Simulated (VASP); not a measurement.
# Be2CdO3 (P6/mmm) in VASP: notebook

The runs below take Be2CdO3 through relaxation of cell and atoms, with PBE.

Program: VASP 6.6.1. These are calculated values, not measurements. Logs are shortened: lines on timing, memory, paths and dates and some standing lists are left out, and cuts for length are marked.

### 1 The cell of the first run

The structure is hexagonal, space group P6/mmm (No. 191). Conventional cell: a = 4.697 Å, b = 4.697 Å, c = 3.323 Å, α = 90.00°, β = 90.00°, γ = 120.00°. Within 2.8 Å of Be (site symmetry -6m2) lie 6 O at 2.14 Å and 3 Cd at 2.71 Å and 3 Be at 2.71 Å. Within 3.6 Å of Cd (site symmetry 6/mmm) lie 6 Be at 2.71 Å and 12 O at 2.88 Å and 2 Cd at 3.32 Å. O (site symmetry mmm) has 4 Be at 2.14 Å and 4 O at 2.35 Å and 4 Cd at 2.88 Å within 2.9 Å.

The cell was built from a structure type or drawn by symmetry, and may not be a known phase.

### 2 Relaxation of cell and atoms, PBE

INCAR reads:

```
  PREC = Accurate
  ENCUT = 600
  EDIFF = 1E-7
  ISMEAR = 0
  SIGMA = 0.15
  LREAL = F
  LASPH = T
  NELM = 120
  ALGO = Normal
  ISIF = 3
  LWAVE = F
  LCHARG = F
  GGA = PE
  IBRION = 2
  NSW = 36
  EDIFFG = -0.08
  GGA_COMPAT = F
  NELMIN = 4
```

KPOINTS reads:

```
regular mesh
0
Gamma
  3 3 4
```

POSCAR reads:

```
Be2CdO3
1.0
    4.6969189000      0.0000000000      0.0000000000
   -2.3484594500      4.0676510900      0.0000000000
    0.0000000000      0.0000000000      3.3234425000
Be Cd O
2 1 3
Direct
    0.3333333300      0.6666666700      0.0000000000
    0.6666666700      0.3333333300      0.0000000000
    0.0000000000      0.0000000000      0.0000000000
    0.5000000000      0.0000000000      0.5000000000
    0.5000000000      0.5000000000      0.5000000000
    0.0000000000      0.5000000000      0.5000000000
```

Potentials or basis: VASP PAW PBE potentials, release 64 (Be, Cd, O).

Run with:

```sh
$ cat potpaw_PBE.64/Be/POTCAR potpaw_PBE.64/Cd/POTCAR potpaw_PBE.64/O/POTCAR > POTCAR
$ mpirun -np 1 vasp_std > vasp.out
```

OUTCAR:

```text
PREC = Accurate
   ENCUT = 600
   EDIFF = 1E-7
   ISMEAR = 0
   LREAL = F
   LASPH = T
   NELM = 120
   ISIF = 3
   GGA = PE
   IBRION = 2
   NSW = 36
   EDIFFG = -0.08
   NELMIN = 4

 ion  position               nearest neighbor table
   1  0.333  0.667  0.000-   6 2.14   6 2.14   4 2.14   4 2.14   5 2.14   5 2.14   3 2.71   3 2.71
                             3 2.71
   2  0.667  0.333  0.000-   6 2.14   6 2.14   4 2.14   4 2.14   5 2.14   5 2.14   3 2.71   3 2.71
                             3 2.71
   3  0.000  0.000  0.000-   1 2.71   2 2.71   2 2.71   1 2.71   2 2.71   1 2.71
   4  0.500  0.000  0.500-   1 2.14   2 2.14   1 2.14   2 2.14
   5  0.500  0.500  0.500-   1 2.14   2 2.14   1 2.14   2 2.14
   6  0.000  0.500  0.500-   1 2.14   2 2.14   1 2.14   2 2.14

  LATTYP: Found a hexagonal cell.
 ALAT       =     4.6969189000
 C/A-ratio  =     0.7075792814

  Lattice vectors:

 A1 = (   4.6969189000,   0.0000000000,   0.0000000000)
 A2 = (  -2.3484594500,   4.0676510900,   0.0000000000)
 A3 = (   0.0000000000,   0.0000000000,   3.3234425000)

Analysis of symmetry for initial positions (statically):
=====================================================================
 Subroutine PRICEL returns:
 Original cell was already a primitive cell.

 Routine SETGRP: Setting up the symmetry group for a
 hexagonal supercell.

 Subroutine GETGRP returns: Found 24 space group operations
 (whereof 24 operations were pure point group operations)
 out of a pool of 24 trial point group operations.

The static configuration has the point symmetry D_6h.

Analysis of symmetry for dynamics (positions and initial velocities):
=====================================================================
 Subroutine PRICEL returns:
 Original cell was already a primitive cell.

 Routine SETGRP: Setting up the symmetry group for a
 hexagonal supercell.

 Subroutine GETGRP returns: Found 24 space group operations
 (whereof 24 operations were pure point group operations)
 out of a pool of 24 trial point group operations.

The dynamic configuration has the point symmetry D_6h.

 Subroutine INISYM returns: Found 24 space group operations
 (whereof 24 operations are pure point group operations),
 and found     1 'primitive' translations

----------------------------------------------------------------------------------------

                                     Primitive cell

  volume of cell :      63.4958

  direct lattice vectors                    reciprocal lattice vectors
     4.696918900  0.000000000  0.000000000     0.212905528  0.122921064  0.000000000
    -2.348459450  4.067651090  0.000000000     0.000000000  0.245842128  0.000000000
     0.000000000  0.000000000  3.323442500     0.000000000  0.000000000  0.300892824

  length of vectors
     4.696918900  4.696918903  3.323442500     0.245842128  0.245842128  0.300892824

  position of ions in fractional coordinates (direct lattice)
     0.333333330  0.666666670  0.000000000
     0.666666670  0.333333330  0.000000000
     0.000000000  0.000000000  0.000000000
     0.500000000  0.000000000  0.500000000
     0.500000000  0.500000000  0.500000000
     1.000000000  0.500000000  0.500000000

  ion indices of the primitive-cell ions
   primitive index   ion index
                 1           1
                 2           2
                 3           3
                 4           4
                 5           5
                 6           6

----------------------------------------------------------------------------------------

 KPOINTS: regular mesh

Automatic generation of k-mesh.
 Grid dimensions read from file:
 generate k-points for:    3    3    4

 Generating k-lattice:

  Cartesian coordinates                     Fractional coordinates (reciprocal lattice)
     0.070968509  0.040973688  0.000000000     0.333333333 -0.000000000  0.000000000
     0.000000000  0.081947376  0.000000000     0.000000000  0.333333333  0.000000000
     0.000000000  0.000000000  0.075223206     0.000000000  0.000000000  0.250000000

  Length of vectors
     0.081947376  0.081947376  0.075223206

  Shift w.r.t. Gamma in fractional coordinates (k-lattice)
     0.000000000  0.000000000  0.000000000

 Subroutine IBZKPT returns following result:
 ===========================================

 Found      9 irreducible k-points:

 Following reciprocal coordinates:
            Coordinates               Weight
  0.000000  0.000000  0.000000      1.000000
  0.333333  0.000000  0.000000      6.000000
  0.333333  0.333333  0.000000      2.000000
  0.000000  0.000000  0.250000      2.000000
  0.333333  0.000000  0.250000     12.000000
  0.333333  0.333333  0.250000      4.000000
  0.000000  0.000000  0.500000      1.000000
  0.333333  0.000000  0.500000      6.000000
  0.333333  0.333333  0.500000      2.000000
   k-points           NKPTS =      9   k-points in BZ     NKDIM =      9   number of bands    NBANDS=     21
   number of dos      NEDOS =    301   number of ions     NIONS =      6
   total plane-waves  NPLWV =  44800
   dimension x,y,z NGX =    40 NGY =   40 NGZ =   28
   dimension x,y,z NGXF=    80 NGYF=   80 NGZF=   56
   ions per type =               2   1   3
   NGX,Y,Z   is equivalent  to a cutoff of  14.16, 14.16, 14.01 a.u.
   NGXF,Y,Z  is equivalent  to a cutoff of  28.32, 28.32, 28.01 a.u.
 SYSTEM =  unknown system
   PREC   = accura    normal or accurate (medium, high low for compatibility)
   ISTART =      0    job   : 0-new  1-cont  2-samecut
   ICHARG =      2    charge: 1-file 2-atom 10-const
   ISPIN  =      1    spin polarized calculation?
   LNONCOLLINEAR =      F non collinear calculations
   LSORBIT =      F    spin-orbit coupling
   LASPH  =      T    aspherical Exc in radial PAW
   ENCUT  =  600.0 eV  44.10 Ry    6.64 a.u.   9.38  9.38  6.64*2*pi/ulx,y,z
   NELM   =    120;   NELMIN=  4; NELMDL= -5     # of ELM steps
   EDIFF  = 0.1E-06   stopping-criterion for ELM
   LREAL  =      F    real-space projection
   EDIFFG = -.8E-01   stopping-criterion for IOM
   NSW    =     36    number of steps for IOM
   IBRION =      2    ionic relax: 0-MD 1-quasi-New 2-CG
   NFREE  =      1    steps in history (QN), initial steepest desc. (CG)
   ISIF   =      3    stress and relaxation
   ISYM   =      2    0-nonsym 1-usesym 2-fastsym
   POTIM  = 0.5000    time-step for ionic-motion
   TEBEG  =    0.0;   TEEND  =   0.0 temperature during run
   PSTRESS=    0.0 pullay stress
   NELECT =      34.0000    total number of electrons
   NUPDOWN=      -1.0000    fix difference up-down
   EMIN   =  10.00;   EMAX   =-10.00  energy-range for DOS
   EFERMI =   0.00;   METHOD = LEGACY
   ISMEAR =     0;   SIGMA  =   0.15  broadening in eV -4-tet -1-fermi 0-gaus
   EFERMI_NEDOS =   21; number of points for ismear=-14 and -15
   IALGO  =     38    algorithm
   IMIX   =      4    mixing-type and parameters
     AMIX     =   0.40;   BMIX     =  1.00
     AMIX_MAG =   1.60;   BMIX_MAG =  1.00
  volume/ion in A,a.u.               =      10.58        71.42
  Fermi-wavevector in a.u.,A,eV,Ry     =   1.329391  2.512185 24.045320  1.767281
  Thomas-Fermi vector in A             =   2.458557
   LORBIT       =      0    0 simple, 1 ext, 2 COOP (PROOUT), +10 PAW based schemes
   GGA     = PE    functional components
   LHFCALC =     F    Hartree Fock is set to
   AEXX    =    0.0000 exact exchange contribution
   IVDW    =     0    specifies the selected vdW correction
   LEPSILON=     F    determine dielectric tensor
   LRPA    =     F    only Hartree local field effects (RPA)
 conjugate gradient relaxation of ions
 non-spin polarized calculation
 Gauss-broadening in eV      SIGMA  =   0.15
  energy-cutoff  :      600.00
  volume of cell :       63.50
 maximum number of plane-waves:      2149
 NGX is ok and might be reduce to    40
   NGX = 19   NGY = 19   NGZ = 13

--------------------------------------- Ionic step        1  -------------------------------------------

 number of electron      34.0000008 magnetization

 Free energy of the ion-electron system (eV)
  ---------------------------------------------------
  ext. energy  EPLUGINS =         0.00000000
  ---------------------------------------------------
  free energy    TOTEN  =       -23.91167068 eV

  energy without entropy =      -23.80900521  energy(sigma->0) =      -23.86033794

 E-fermi :   4.0857     XC(G=0): -10.9850

 val. band max:        4.0721134649   @ k =   0.3333   0.0000   0.2500
 cond. band min:       4.0863830970   @ k =   0.0000   0.0000   0.0000
 fundamental gap:      0.0142696320
 Fermi energy:         4.0857113095

 k-point     1 :       0.0000    0.0000    0.0000
  band No.  band energies     occupation
      1     -15.3109      2.00000
      2     -12.9782      2.00000
      3     -12.9782      2.00000
      4      -5.0841      2.00000
      5      -4.9202      2.00000
      6      -4.9202      2.00000
[... 13 lines left out ...]
     20       7.2688      0.00000
     21       7.4794      0.00000
[... 452 lines left out ...]
 POSITION                                       TOTAL-FORCE (eV/Angst)
 -----------------------------------------------------------------------------------
     -0.00000      2.85955     -0.00000         0.000000     -0.000000      0.000000
      2.47644      1.42977     -0.00000        -0.000000     -0.000000     -0.000000
      0.00000      0.00000      0.00000        -0.000000     -0.000000     -0.000000
      2.47644     -0.00000      1.24277         0.000000      0.000000     -0.000000
      1.23822      2.14466      1.24277        -0.000000      0.000000     -0.000000
     -1.23822      2.14466      1.24277         0.000000     -0.000000     -0.000000
 -----------------------------------------------------------------------------------
    total drift:                               -0.000000      0.000000     -0.000000

  FREE ENERGIE OF THE ION-ELECTRON SYSTEM (eV)
  ---------------------------------------------------
  free  energy   TOTEN  =       -29.9269570344 eV

  energy  without entropy=      -29.8856209310  energy(sigma->0) =      -29.90628898

--------------------------------------- Ionic step        8  -------------------------------------------

 number of electron      34.0000003 magnetization

 Free energy of the ion-electron system (eV)
  ---------------------------------------------------
  ext. energy  EPLUGINS =         0.00000000
  ---------------------------------------------------
  free energy    TOTEN  =       -29.93289510 eV

  energy without entropy =      -29.90129196  energy(sigma->0) =      -29.91709353

 E-fermi :   4.6620     XC(G=0): -11.7895

 val. band max:        4.6468700310   @ k =   0.3333   0.0000   0.5000
 cond. band min:       4.7102931189   @ k =   0.0000   0.0000   0.5000
 fundamental gap:      0.0634230878
 Fermi energy:         4.6620457456

 k-point     1 :       0.0000    0.0000    0.0000
  band No.  band energies     occupation
      1     -14.7715      2.00000
      2     -12.7740      2.00000
      3     -12.7740      2.00000
      4      -6.2751      2.00000
      5      -4.1003      2.00000
      6      -4.1003      2.00000
[... 13 lines left out ...]
     20      12.8044      0.00000
     21      12.8044      0.00000
[... 212 lines left out ...]
 POSITION                                       TOTAL-FORCE (eV/Angst)
 -----------------------------------------------------------------------------------
     -0.00000      2.84628      0.00000        -0.000000     -0.000000     -0.000000
      2.46495      1.42314      2.50660         0.000000     -0.000000      0.000000
     -2.46495      4.26942      2.50660        -0.000000     -0.000000      0.000000
      2.46495     -0.00000      1.25330        -0.000000      0.000000      0.000000
      1.23247      2.13471      1.25330        -0.000000      0.000000      0.000000
     -1.23247      2.13471      1.25330        -0.000000     -0.000000      0.000000
 -----------------------------------------------------------------------------------
    total drift:                               -0.000000      0.000000     -0.000000

  FREE ENERGIE OF THE ION-ELECTRON SYSTEM (eV)
  ---------------------------------------------------
  free  energy   TOTEN  =       -29.9328950960 eV

  energy  without entropy=      -29.9012919589  energy(sigma->0) =      -29.91709353

 reached required accuracy - stopping structural energy minimisation
```

It took 2.5 min on 1 thread of Intel Xeon 8259CL, shared host; peak memory 0.22 GiB.

Results:

```yaml
Free_energy: -29.9329 eV
Relaxed_volume: 8.79 Å³/atom
Relaxed_cell: a = 4.930 Å, b = 4.930 Å, c = 2.507 Å, α = 90.00°, β = 90.00°, γ = 120.00°
Space_group_after_relaxing_to_0.1_Å: P6/mmm (No. 191)
Energy_gained_by_relaxing: 1003.5 meV/atom
Ionic_steps: 8
Pressure_after_relaxing: 0.1 GPa
Band_gap_on_the_k_mesh: zero (bands 17 and 18 overlap by 0.46 eV)
```

The path:
```tsv
step	energy change (eV)	largest force (eV/Å)	pressure (GPa)	volume (Å³)
1	0.0000	0.0000	-11.08	63.50
2	-5.8639	0.0000	-7.79	55.42
3	-5.9945	0.0000	-4.82	54.47
4	-6.0038	0.0000	-3.72	54.19
5	-6.0035	0.0000	-2.80	53.96
6	-6.0147	0.0000	1.22	52.55
7	-6.0153	0.0000	0.45	52.80
8	-6.0212	0.0000	0.06	52.76
```

Final structure:
```
Be Cd O
1.0
     4.92990    0.00000    0.00000
    -2.46495    4.26942    0.00000
     0.00000    0.00000    2.50660
Be Cd O
2 1 3
Direct
  0.33333 0.66667 0.00000
  0.66667 0.33333 0.00000
  0.00000 0.00000 0.00000
  0.50000 0.00000 0.50000
  0.50000 0.50000 0.50000
  0.00000 0.50000 0.50000
```

Levels at points of the mesh, in eV from the Fermi level:
| k point | band 13 | band 14 | band 15 | band 16 | band 17 | band 18 | band 19 | band 20 | band 21 |
| --- | --- | --- | --- | --- | --- | --- | --- | --- | --- |
| (0.00, 0.00, 0.00) | -1.72 | -0.92 | -0.92 | -0.71 | -0.26 | -0.26 | 7.66 | 8.14 | 8.14 |
| (0.00, 0.00, 0.50) | -2.93 | -2.93 | -0.08 | 0.05 | 0.05 | 2.11 | 4.41 | 4.41 | 5.44 |

Caveat: the k points lie up to 0.63 Å⁻¹ apart in the final cell; the volume moved by over 15 % at a fixed basis, so the end points are rough; semilocal functionals underestimate gaps, so a narrow gap can read as zero.

(Part 1 of 2 ends here.)
